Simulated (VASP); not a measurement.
A run of VASP 6.6.1 is set up as follows.

The input INCAR:

```
SYSTEM = Si3C
PREC     = Accurate       ! precision mode
ENCUT    = 600            ! plane-wave cutoff, eV
EDIFF    = 1E-6           ! SCF threshold, eV
ISMEAR   = 0              ! smearing method
SIGMA    = 0.1            ! smearing width, eV
LREAL    = .False.        ! projectors in reciprocal space
LASPH    = .True.         ! aspherical terms in the spheres
NELM     = 120            ! most SCF steps
ALGO     = Normal         ! electronic algorithm
ISIF     = 2              ! what is computed and relaxed
LWAVE    = .False.        ! write WAVECAR
LCHARG   = .True.         ! write CHGCAR
GGA      = PE             ! functional
LELF     = .True.         ! ELF
LVHAR    = .True.       
NBANDS   = 16             ! bands
GGA_COMPAT= .False.
```

Contents of KPOINTS:

```
Automatic mesh
0
Gamma
  6 6 2
  0 0 0
```

The input POSCAR:

```
Si3C
1.0
    2.7732923400      0.0000000000      0.0000000000
   -1.3866461700      2.4017416200      0.0000000000
    0.0000000000      0.0000000000      8.7681378800
Si C
3 1
Direct
    0.3333333300      0.6666666700      0.5000000000
    0.6666666700      0.3333333300      0.2500000000
    0.6666666700      0.3333333300      0.7500000000
    0.3333333300      0.6666666700      0.0000000000
```

Potentials or basis: VASP PAW PBE potentials, release 64 (Si, C).

Run with:

```bash
$ cat potpaw_PBE.64/Si/POTCAR potpaw_PBE.64/C/POTCAR > POTCAR
$ mpirun -np 1 vasp_std > vasp.out
```

Task: What does it give for the largest force?

Result: 1.625 eV/Å.

Task: Predict the band gap on the k mesh.

Result: Zero (bands 8 and 9 overlap by 5.52 eV).

Task: Estimate the pressure.

Result: -12.4 GPa.

Stress tensor (GPa, compression positive):
```
-11.00   0.00   0.00
  0.00 -11.00   0.00
  0.00   0.00 -15.26
```

Caveat: the k points lie up to 0.44 Å⁻¹ apart, too coarse for converged energies and pressures of a metal; forces of over 1 eV/Å act on the atoms, so gaps and moduli don't describe the material at rest.

Cost: the PBE single point behind this (4 atoms in its input) took 15 s (wall time) on one MPI rank of Intel Xeon 8481C. The host was shared with other jobs, which can slow a run.
